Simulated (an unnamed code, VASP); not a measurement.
**Se in VASP and in the unnamed code**

INCAR

```
SYSTEM = Se
ALGO     = Normal         ! electronic algorithm
EDIFF    = 1E-8           ! SCF threshold, eV
ENCUT    = 520            ! plane-wave cutoff, eV
GGA      = PE             ! functional
ISIF     = 2              ! what is computed and relaxed
ISMEAR   = -1             ! smearing method
LASPH    = .True.         ! aspherical terms in the spheres
LCHARG   = .False.        ! write CHGCAR
LEFG     = .True.       
LREAL    = .False.        ! projectors in reciprocal space
LWAVE    = .False.        ! write WAVECAR
NBANDS   = 27             ! bands
NELM     = 100            ! most SCF steps
PREC     = Accurate       ! precision mode
SIGMA    = 0.01           ! smearing width, eV
```

KPOINTS

```
k-points
0
Gamma
  6 6 6
  0 0 0
```

File POSCAR:

```
Se
1.0
    5.5650285483      3.2129707304      1.4461923599
   -5.5650285483      3.2129707304      1.4461923599
    0.0000000000     -6.4259414609      1.4461923599
Se
6
Direct
    0.2806600000      0.1625100000      0.9181800000
    0.9181800000      0.2806600000      0.1625100000
    0.1625100000      0.9181800000      0.2806600000
    0.7193400000      0.8374900000      0.0818200000
    0.0818200000      0.7193400000      0.8374900000
    0.8374900000      0.0818200000      0.7193400000
```

Input for the unnamed code:

```yaml
crystal:
  lattice:
    - [5.5650285483, 3.2129707304, 1.4461923599]
    - [-5.5650285483, 3.2129707304, 1.4461923599]
    - [0.0, -6.4259414609, 1.4461923599]
  atoms:
    - { symbol: Se, position: [0.28066, 0.16251, 0.91818] }
    - { symbol: Se, position: [0.91818, 0.28066, 0.16251] }
    - { symbol: Se, position: [0.16251, 0.91818, 0.28066] }
    - { symbol: Se, position: [0.71934, 0.83749, 0.08182] }
    - { symbol: Se, position: [0.08182, 0.71934, 0.83749] }
    - { symbol: Se, position: [0.83749, 0.08182, 0.71934] }
kpoints:
  mp_grid: { grid: [6, 6, 6] }
scf:
  occupations: { method: fermi_dirac, width: 0.01 }
hamiltonian:
  xc: pbe
  pseudopotentials: { kind: paw }
output:
  forces: true
  stress: true
  eigenvalues: true
  efg: { contact_densities: true }
  write_density: true
  write_potential: true
  elf: true
  volumetric_format: npy
```

Change from the starting cell: volume scaled by 0.94, PAW files.

Alike in both runs: task electric field gradients; functional PBE; k mesh 6 × 6 × 6; occupations fermi-dirac, width 0.01 eV; no spin polarisation.

|  | VASP | unnamed code |
| --- | --- | --- |
| version | VASP 6.6.1 | unnamed code |
| potentials or method | VASP PAW PBE potentials, release 64 (Se) | PAW with the unnamed code's default frozen-core files, scalar-relativistic |
| plane-wave cutoff (eV) | 520 | 420 |
| valence electrons in the cell | 36 | 96 |

VASP gave:

| Quantity | Value |
| --- | --- |
| gap on the k mesh at the Fermi level (eV) | 1.30 |
| pressure (GPa) | 7.0 |
| traceless stress, the component that is largest in VASP (GPa) | -1.85 |
| rms of the force components (eV/Å) | 0.746 |
| size of Vzz on the site where it differs most (V/Å²) | 537.6 |

Q: Which values does the unnamed code return?

A: gap on the k mesh at the Fermi level (eV): 1.31; pressure (GPa): 6.8; traceless stress, the component that is largest in VASP (GPa): -1.77; rms of the force components (eV/Å): 0.717; size of Vzz on the site where it differs most (V/Å²): 557.5.

Atom by atom the forces differ by 0.029 eV/Å (rms over components). VASP's potentials hold 36 valence electrons a cell and the unnamed code's 96, so a difference there can come from the potentials and not from the codes.

How long it took:

- unnamed code: 10 s of wall time on 2 threads of an Intel Xeon Platinum 8488C (Sapphire Rapids), started by `dft run input.yaml --threads 2 --pin off --max-ram 6144MiB --backend cpu --events-out ev --progress --plain --runs-dir out`.

Each time is that of a single run on a shared host, so it is rough. A run may also have computed things that aren't shown. The unnamed code was a development build. These times show the scale of the cost.
